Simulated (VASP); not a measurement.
System: TePdSe, a slab with vacuum.

```xyz
3
Lattice="3.8430 0.0000 0.0000 -1.9215 3.3281 0.0000 0.0000 0.0000 30.3684" Properties=species:S:1:pos:R:3 pbc="T T T"
Pd    0.0000    0.0000    9.0446
Se    0.0000    2.2187   10.3336
Te    1.9215    1.1094    7.6218
```

Base run:

```yaml
Program: VASP 6.6.1
Functional: r2SCAN
Potentials_or_basis: VASP PAW PBE potentials, release 64 (Pd, Se, Te)
Cutoff: 440 eV
k_mesh: 6 × 6 × 1
Occupations: gaussian, width 0.01 eV
Spin: no spin polarisation
```

Its results: band gap on the k mesh 0.56 eV (least direct gap 1.19 eV); largest force 0.018 eV/Å.

The run is repeated on the same cell with these changes: functional from r2SCAN to HSE06; cutoff from 440 eV to 400 eV; k mesh from 6 × 6 × 1 to 4 × 4 × 1. What comes out?

Band gap on the k mesh 0.82 eV (least direct gap 1.40 eV); largest force 0.281 eV/Å.

Several settings changed at once.

Caveats: some runs use coarse meshes; the PAW data sets were made with another functional, which shifts forces and pressure a little; spin-orbit coupling is left out, which moves the levels of the heavy elements; semilocal functionals underestimate gaps, and a narrow one can read as zero (at least some runs).

A k mesh can miss the band edges.

Wall-clock times with 3 atoms in the input: HSE06 single point, 5.7 min; r2SCAN single point, 8.5 min. They ran on one MPI rank of AMD EPYC 7R43 (Zen 3). Launch command: `mpirun -np 1 vasp_std > vasp.out`. Each time covers all that its run computed. The hosts were shared, so the times are rough.
